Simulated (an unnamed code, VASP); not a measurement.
Two plane-wave programs on WSe2

```
W Se
1.0
     3.41700    0.00000    0.00000
    -1.70850    2.95921    0.00000
     0.00000    0.00000   32.00000
W Se
1 2
Direct
  0.00000 0.00000 0.50000
  0.33333 0.66667 0.55445
  0.33333 0.66667 0.44555
```

Alike in both runs: task single point; functional PBE; dispersion D3(BJ); k mesh 9 × 9 × 1; occupations gaussian, width 0.02 eV; no spin polarisation.

|  | VASP | unnamed code |
| --- | --- | --- |
| version | VASP 6.6.1 | unnamed code |
| potentials or method | VASP PAW PBE potentials, release 64 (W_sv, Se), cutoff 400 eV | scalar-relativistic, plane waves, PAW |
| valence electrons in the cell | 26 | 46 |

The unnamed code gave:

| Quantity | Value |
| --- | --- |
| gap on the k mesh at the Fermi level (eV) | 1.39 |
| least direct gap on the mesh (eV) | 1.39 |
| rms of the force components (eV/Å) | 0.727 |

Which values does VASP return?

gap on the k mesh at the Fermi level (eV): 1.39; least direct gap on the mesh (eV): 1.39; rms of the force components (eV/Å): 0.713.

Atom by atom the forces differ by 0.014 eV/Å (rms over components). VASP's potentials hold 26 valence electrons a cell and the unnamed code's 46, so a difference there can come from the potentials and not from the codes.

Spin-orbit coupling is off throughout.

How long it took:

|  | VASP | unnamed code |
| --- | --- | --- |
| wall time | not given | 12 s |
| run on | 1 core | 1 thread |
| processor | Intel Xeon 8259CL | Arm Neoverse V2 |
| launch command | `mpirun -np 1 vasp_std > vasp.out` | `dft run input.yaml --threads 1 --pin off --max-ram 3072MiB --backend cpu --events-out ev --progress --plain --runs-dir out` |

Each time is that of a single run on a host shared with other jobs, which can slow it. A time includes anything else that the run computed. The unnamed code was a development build. These times show the scale of the cost.
